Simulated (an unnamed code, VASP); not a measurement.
**Nb: VASP beside the unnamed code**

```
Nb
1.0
     2.72891    0.00000    0.00000
     0.00000    2.72891    0.00000
     0.00000    0.00000    2.72891
Nb
1
Direct
  0.00000 0.00000 0.00000
```

Alike in both runs: functional r2SCAN; k mesh 6 × 6 × 6; occupations gaussian, width 0.1 eV; no spin polarisation.

The unnamed code relaxed the structure, and its values are those at the end. VASP's run is a single point on that final structure, the one shown.

|  | VASP | unnamed code |
| --- | --- | --- |
| version | VASP 6.6.1 | unnamed code |
| potentials or method | VASP PAW PBE potentials, release 64 (Nb_sv) | scalar-relativistic, plane waves, PAW |
| plane-wave cutoff (eV) | 520 | 500 |
| valence electrons in the cell | 13 | 13 |

The unnamed code gave:

* gap on the k mesh at the Fermi level (eV): none
* pressure (GPa): -0.1

What did VASP give for the same quantities?

gap on the k mesh at the Fermi level (eV): none; pressure (GPa): -0.2.

VASP's potentials were made for PBE, not for r2SCAN. A gap of «none» marks a metal or a gap that the smearing closes. With one functional, cell and mesh, what is left measures potentials, basis and numerics.

The k mesh is coarse, so the values compare programs but aren't converged.
